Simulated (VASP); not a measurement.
# Sm3H (Pm-3n) in VASP: notebook

Sm3H is run at these levels: PBE; tasks: single point, relaxation of cell and atoms.

Everything below comes from runs of VASP 6.6.1. Logs are shortened: lines on timing, memory, paths and dates and some standing lists are left out, and cuts for length are marked.

### Step 1. The cell of the first run

Symmetry: Pm-3n, No. 223, cubic system. Conventional cell: a = 5.822 Å, b = 5.822 Å, c = 5.822 Å, α = 90.00°, β = 90.00°, γ = 90.00°. Within 3.8 Å of Sm (site symmetry -4m2) lie 10 Sm at 2.91 to 3.57 Å and 4 H at 3.25 Å. Within 4.3 Å of H (site symmetry m-3) lie 12 Sm at 3.25 Å.

The cell was generated, and may not be a known phase.

### Step 2. Single point, PBE

File INCAR:

```
PREC = Accurate
ENCUT = 500
EDIFF = 1E-6
ISMEAR = 0
SIGMA = 0.1
LREAL = F
LASPH = T
NELM = 200
ALGO = Normal
ISIF = 2
LWAVE = F
LCHARG = F
GGA = PE
NBANDS = 44
GGA_COMPAT = F
LMAXMIX = 6
```

File KPOINTS:

```
Automatic mesh
0
Gamma
  4 4 4
```

File POSCAR:

```
Sm3H
1.0
    5.8217035900      0.0000000000      0.0000000000
    0.0000000000      5.8217035900      0.0000000000
    0.0000000000      0.0000000000      5.8217035900
Sm H
6 2
Direct
    0.2500000000      0.0000000000      0.5000000000
    0.7500000000      0.0000000000      0.5000000000
    0.0000000000      0.5000000000      0.2500000000
    0.0000000000      0.5000000000      0.7500000000
    0.5000000000      0.7500000000      0.0000000000
    0.5000000000      0.2500000000      0.0000000000
    0.0000000000      0.0000000000      0.0000000000
    0.5000000000      0.5000000000      0.5000000000
```

Potentials or basis: VASP PAW PBE potentials, release 64 (Sm_3, H), 4f in core.

Command:

```
cat potpaw_PBE.64/Sm_3/POTCAR potpaw_PBE.64/H/POTCAR > POTCAR
mpirun -np 1 vasp_std > vasp.out
```

OUTCAR:

```text
PREC = Accurate
   ENCUT = 500
   EDIFF = 1E-6
   ISMEAR = 0
   LREAL = F
   LASPH = T
   NELM = 200
   ISIF = 2
   GGA = PE

 ion  position               nearest neighbor table
   1  0.250  0.000  0.500-   2 2.91   2 2.91   4 3.57   3 3.57   4 3.57   3 3.57   6 3.57   5 3.57
                             6 3.57   5 3.57
   2  0.750  0.000  0.500-   1 2.91   1 2.91   4 3.57   3 3.57   4 3.57   3 3.57   6 3.57   5 3.57
                             6 3.57   5 3.57
   3  0.000  0.500  0.250-   4 2.91   4 2.91   1 3.57   5 3.57   6 3.57   2 3.57   1 3.57   2 3.57
                             5 3.57   6 3.57
   4  0.000  0.500  0.750-   3 2.91   3 2.91   1 3.57   5 3.57   6 3.57   2 3.57   1 3.57   2 3.57
                             5 3.57   6 3.57
   5  0.500  0.750  0.000-   6 2.91   6 2.91   3 3.57   4 3.57   3 3.57   4 3.57   2 3.57   2 3.57
                             1 3.57   1 3.57
   6  0.500  0.250  0.000-   5 2.91   5 2.91   3 3.57   4 3.57   3 3.57   4 3.57   2 3.57   2 3.57
                             1 3.57   1 3.57
   7  0.000  0.000  0.000-
   8  0.500  0.500  0.500-

  LATTYP: Found a simple cubic cell.
 ALAT       =     5.8217035900

  Lattice vectors:

 A1 = (   5.8217035900,   0.0000000000,   0.0000000000)
 A2 = (   0.0000000000,   5.8217035900,   0.0000000000)
 A3 = (   0.0000000000,   0.0000000000,   5.8217035900)

Analysis of symmetry for initial positions (statically):
=====================================================================
 Subroutine PRICEL returns:
 Original cell was already a primitive cell.

 Routine SETGRP: Setting up the symmetry group for a
 simple cubic supercell.

 Subroutine GETGRP returns: Found 48 space group operations
 (whereof 24 operations were pure point group operations)
 out of a pool of 48 trial point group operations.

The static configuration has the point symmetry T_h .
 The point group associated with its full space group is O_h .

Analysis of symmetry for dynamics (positions and initial velocities):
=====================================================================
 Subroutine PRICEL returns:
 Original cell was already a primitive cell.

 Routine SETGRP: Setting up the symmetry group for a
 simple cubic supercell.

 Subroutine GETGRP returns: Found 48 space group operations
 (whereof 24 operations were pure point group operations)
 out of a pool of 48 trial point group operations.

The dynamic configuration has the point symmetry T_h .
 The point group associated with its full space group is O_h .

 Subroutine INISYM returns: Found 48 space group operations
 (whereof 24 operations are pure point group operations),
 and found     1 'primitive' translations

----------------------------------------------------------------------------------------

                                     Primitive cell

  volume of cell :     197.3105

  direct lattice vectors                    reciprocal lattice vectors
     5.821703590  0.000000000  0.000000000     0.171771026  0.000000000  0.000000000
     0.000000000  5.821703590  0.000000000     0.000000000  0.171771026  0.000000000
     0.000000000  0.000000000  5.821703590     0.000000000  0.000000000  0.171771026

  length of vectors
     5.821703590  5.821703590  5.821703590     0.171771026  0.171771026  0.171771026

  position of ions in fractional coordinates (direct lattice)
     0.250000000  0.000000000  0.500000000
     0.750000000  0.000000000  0.500000000
     0.000000000  0.500000000  0.250000000
     0.000000000  0.500000000  0.750000000
     0.500000000  0.750000000  0.000000000
     0.500000000  0.250000000  0.000000000
     0.000000000  0.000000000  0.000000000
     0.500000000  0.500000000  0.500000000

  ion indices of the primitive-cell ions
   primitive index   ion index
                 1           1
                 2           2
                 3           3
                 4           4
                 5           5
                 6           6
                 7           7
                 8           8

----------------------------------------------------------------------------------------

 KPOINTS: Automatic mesh

Automatic generation of k-mesh.
 Grid dimensions read from file:
 generate k-points for:    4    4    4

 Generating k-lattice:

  Cartesian coordinates                     Fractional coordinates (reciprocal lattice)
     0.042942757  0.000000000  0.000000000     0.250000000  0.000000000  0.000000000
     0.000000000  0.042942757  0.000000000     0.000000000  0.250000000  0.000000000
     0.000000000  0.000000000  0.042942757     0.000000000  0.000000000  0.250000000

  Length of vectors
     0.042942757  0.042942757  0.042942757

  Shift w.r.t. Gamma in fractional coordinates (k-lattice)
     0.000000000  0.000000000  0.000000000

 Subroutine IBZKPT returns following result:
 ===========================================

 Found     10 irreducible k-points:

 Following reciprocal coordinates:
            Coordinates               Weight
  0.000000  0.000000  0.000000      1.000000
  0.250000  0.000000  0.000000      6.000000
  0.500000  0.000000  0.000000      3.000000
  0.250000  0.250000  0.000000     12.000000
  0.500000  0.250000  0.000000     12.000000
  0.500000  0.500000  0.000000      3.000000
  0.250000  0.250000  0.250000      8.000000
  0.500000  0.250000  0.250000     12.000000
  0.500000  0.500000  0.250000      6.000000
  0.500000  0.500000  0.500000      1.000000
   k-points           NKPTS =     10   k-points in BZ     NKDIM =     10   number of bands    NBANDS=     44
   number of dos      NEDOS =    301   number of ions     NIONS =      8
   total plane-waves  NPLWV =  74088
   dimension x,y,z NGX =    42 NGY =   42 NGZ =   42
   dimension x,y,z NGXF=    84 NGYF=   84 NGZF=   84
   ions per type =               6   2
   NGX,Y,Z   is equivalent  to a cutoff of  11.99, 11.99, 11.99 a.u.
   NGXF,Y,Z  is equivalent  to a cutoff of  23.99, 23.99, 23.99 a.u.
 SYSTEM =  unknown system
   PREC   = accura    normal or accurate (medium, high low for compatibility)
   ISTART =      0    job   : 0-new  1-cont  2-samecut
   ICHARG =      2    charge: 1-file 2-atom 10-const
   ISPIN  =      1    spin polarized calculation?
   LNONCOLLINEAR =      F non collinear calculations
   LSORBIT =      F    spin-orbit coupling
   LASPH  =      T    aspherical Exc in radial PAW
   ENCUT  =  500.0 eV  36.75 Ry    6.06 a.u.  10.61 10.61 10.61*2*pi/ulx,y,z
   NELM   =    200;   NELMIN=  2; NELMDL= -5     # of ELM steps
   EDIFF  = 0.1E-05   stopping-criterion for ELM
   LREAL  =      F    real-space projection
[... 7 lines left out ...]
   TEBEG  =    0.0;   TEEND  =   0.0 temperature during run
   PSTRESS=    0.0 pullay stress
   NELECT =      68.0000    total number of electrons
   NUPDOWN=      -1.0000    fix difference up-down
   EMIN   =  10.00;   EMAX   =-10.00  energy-range for DOS
   EFERMI =   0.00;   METHOD = LEGACY
   ISMEAR =     0;   SIGMA  =   0.10  broadening in eV -4-tet -1-fermi 0-gaus
   EFERMI_NEDOS =   21; number of points for ismear=-14 and -15
   IALGO  =     38    algorithm
   IMIX   =      4    mixing-type and parameters
     AMIX     =   0.40;   BMIX     =  1.00
     AMIX_MAG =   1.60;   BMIX_MAG =  1.00
  volume/ion in A,a.u.               =      24.66       166.44
  Fermi-wavevector in a.u.,A,eV,Ry     =   1.147786  2.169002 17.924498  1.317413
  Thomas-Fermi vector in A             =   2.284465
   LORBIT       =      0    0 simple, 1 ext, 2 COOP (PROOUT), +10 PAW based schemes
   GGA     = PE    functional components
   LHFCALC =     F    Hartree Fock is set to
   AEXX    =    0.0000 exact exchange contribution
   IVDW    =     0    specifies the selected vdW correction
   LEPSILON=     F    determine dielectric tensor
   LRPA    =     F    only Hartree local field effects (RPA)
 non-spin polarized calculation
 Gauss-broadening in eV      SIGMA  =   0.10
  energy-cutoff  :      500.00
  volume of cell :      197.31
 maximum number of plane-waves:      5056
   NGX = 21   NGY = 21   NGZ = 21

 number of electron      68.0000014 magnetization

 Free energy of the ion-electron system (eV)
  ---------------------------------------------------
  ext. energy  EPLUGINS =         0.00000000
  ---------------------------------------------------
  free energy    TOTEN  =       -29.27606005 eV

  energy without entropy =      -29.23342413  energy(sigma->0) =      -29.25474209

 E-fermi :   3.2493     XC(G=0):  -9.9368

 val. band max:        3.1423362634   @ k =   0.5000   0.2500   0.2500
 cond. band min:       3.2549787265   @ k =   0.2500   0.0000   0.0000
 fundamental gap:      0.1126424631
 Fermi energy:         3.2492754968

 k-point     1 :       0.0000    0.0000    0.0000
  band No.  band energies     occupation
      1     -37.8640      2.00000
      2     -37.7482      2.00000
      3     -37.7482      2.00000
      4     -37.4333      2.00000
      5     -37.4333      2.00000
      6     -37.4333      2.00000
[... 36 lines left out ...]
     43       4.1713      0.00000
     44       4.6434      0.00000

 k-point     2 :       0.2500    0.0000    0.0000
  band No.  band energies     occupation
      1     -37.8393      2.00000
      2     -37.7613      2.00000
      3     -37.7119      2.00000
      4     -37.4854      2.00000
      5     -37.4333      2.00000
      6     -37.4333      2.00000
[... 36 lines left out ...]
     43       4.9477      0.00000
     44       4.9477      0.00000

 k-point     3 :       0.5000    0.0000    0.0000
  band No.  band energies     occupation
      1     -37.7955      2.00000
      2     -37.7955      2.00000
      3     -37.6055      2.00000
      4     -37.6055      2.00000
      5     -37.4333      2.00000
      6     -37.4333      2.00000
[... 36 lines left out ...]
     43       4.7927      0.00000
     44       4.7927      0.00000

 k-point     4 :       0.2500    0.2500    0.0000
  band No.  band energies     occupation
      1     -37.8155      2.00000
      2     -37.7436      2.00000
      3     -37.7047      2.00000
      4     -37.4914      2.00000
      5     -37.4803      2.00000
      6     -37.4333      2.00000
[... 36 lines left out ...]
     43       4.8587      0.00000
     44       4.9903      0.00000

 k-point     5 :       0.5000    0.2500    0.0000
  band No.  band energies     occupation
      1     -37.7914      2.00000
      2     -37.7472      2.00000
      3     -37.6098      2.00000
      4     -37.6059      2.00000
      5     -37.4852      2.00000
      6     -37.4332      2.00000
[... 36 lines left out ...]
     43       4.9705      0.00000
     44       5.3400      0.00000

 k-point     6 :       0.5000    0.5000    0.0000
  band No.  band energies     occupation
      1     -37.7872      2.00000
      2     -37.6539      2.00000
      3     -37.6142      2.00000
      4     -37.6142      2.00000
      5     -37.5741      2.00000
      6     -37.4332      2.00000
[... 36 lines left out ...]
     43       5.2919      0.00000
     44       5.3714      0.00000

 k-point     7 :       0.2500    0.2500    0.2500
  band No.  band energies     occupation
      1     -37.7842      2.00000
      2     -37.7149      2.00000
      3     -37.7149      2.00000
      4     -37.4900      2.00000
      5     -37.4900      2.00000
      6     -37.4787      2.00000
[... 36 lines left out ...]
     43       4.9215      0.00000
     44       4.9215      0.00000

 k-point     8 :       0.5000    0.2500    0.2500
  band No.  band energies     occupation
      1     -37.7424      2.00000
      2     -37.7424      2.00000
      3     -37.6098      2.00000
      4     -37.6098      2.00000
      5     -37.4862      2.00000
      6     -37.4862      2.00000
[... 36 lines left out ...]
     43       5.1189      0.00000
     44       5.1189      0.00000

 k-point     9 :       0.5000    0.5000    0.2500
  band No.  band energies     occupation
      1     -37.7373      2.00000
      2     -37.6423      2.00000
      3     -37.6142      2.00000
      4     -37.6142      2.00000
      5     -37.5858      2.00000
      6     -37.4871      2.00000
[... 36 lines left out ...]
     43       5.0493      0.00000
     44       5.1972      0.00000

 k-point    10 :       0.5000    0.5000    0.5000
  band No.  band energies     occupation
      1     -37.6142      2.00000
      2     -37.6142      2.00000
      3     -37.6142      2.00000
      4     -37.6142      2.00000
      5     -37.6142      2.00000
      6     -37.6142      2.00000
[... 36 lines left out ...]
     43       5.7472      0.00000
     44       5.7472      0.00000

------------------------ aborting loop because EDIFF is reached ----------------------------------------

  FORCE on cell =-STRESS in cart. coord.  units (eV):
  Direction    XX          YY          ZZ          XY          YZ          ZX
  --------------------------------------------------------------------------------------
  -------------------------------------------------------------------------------------
  Total        6.3601577      6.3601577      6.3601577      0.0000000      0.0000000     -0.0000000
  in kB       51.6449897     51.6449897     51.6449897      0.0000000      0.0000000     -0.0000000
  external PRESSURE =      51.6449897 kB  Pullay stress =       0.0000000 kB

 VOLUME and BASIS-vectors are now :
 -----------------------------------------------------------------------------
  energy-cutoff  :      500.00
  volume of cell :      197.31
      direct lattice vectors                 reciprocal lattice vectors
     5.821703590  0.000000000  0.000000000     0.171771026  0.000000000  0.000000000
     0.000000000  5.821703590  0.000000000     0.000000000  0.171771026  0.000000000
     0.000000000  0.000000000  5.821703590     0.000000000  0.000000000  0.171771026

 POSITION                                       TOTAL-FORCE (eV/Angst)
 -----------------------------------------------------------------------------------
      1.45543      0.00000      2.91085        -0.000000     -0.000000      0.000000
      4.36628      0.00000      2.91085         0.000000      0.000000     -0.000000
      0.00000      2.91085      1.45543         0.000000     -0.000000      0.000000
      0.00000      2.91085      4.36628        -0.000000      0.000000      0.000000
      2.91085      4.36628      0.00000         0.000000      0.000000     -0.000000
      2.91085      1.45543      0.00000        -0.000000     -0.000000      0.000000
      0.00000      0.00000      0.00000         0.000000     -0.000000      0.000000
      2.91085      2.91085      2.91085         0.000000     -0.000000      0.000000
 -----------------------------------------------------------------------------------
    total drift:                                0.000000      0.000000     -0.000000

  FREE ENERGIE OF THE ION-ELECTRON SYSTEM (eV)
  ---------------------------------------------------
  free  energy   TOTEN  =       -29.2760600503 eV

  energy  without entropy=      -29.2334241281  energy(sigma->0) =      -29.25474209
```

Run time: 51 s. Hardware: 1 thread of Intel Xeon 6975P-C (Granite Rapids), shared host; peak memory 0.28 GiB.

Results:

```yaml
Free_energy: -29.2761 eV
Pressure: 5.2 GPa
Band_gap_on_the_k_mesh: zero (bands 34 and 35 overlap by 0.56 eV)
```

Levels at points of the mesh, in eV from the Fermi level:
```tsv
k point	band 30	band 31	band 32	band 33	band 34	band 35	band 36	band 37	band 38	band 39
(0.00, 0.00, 0.00)	-1.28	-1.28	-0.98	-0.33	-0.33	-0.33	-0.20	0.71	0.83	0.83
(0.50, 0.00, 0.00)	-1.09	-0.59	-0.59	-0.40	-0.40	0.36	0.36	0.45	0.45	0.53
(0.50, 0.50, 0.00)	-1.17	-1.01	-0.43	-0.22	-0.12	0.62	0.74	0.86	0.86	1.53
(0.50, 0.50, 0.50)	-0.89	-0.89	-0.89	0.06	0.06	0.06	0.06	0.06	0.06	1.59
```

Caveat: the cell stands under pressure; spin-orbit coupling is left out, which moves the levels of the heavy elements; the 4f electrons are frozen in the core, so they carry no moment and show no levels.

[end of part 1 of 2]

The gap in the log of VASP goes by the Fermi energy; the results here count the filled bands.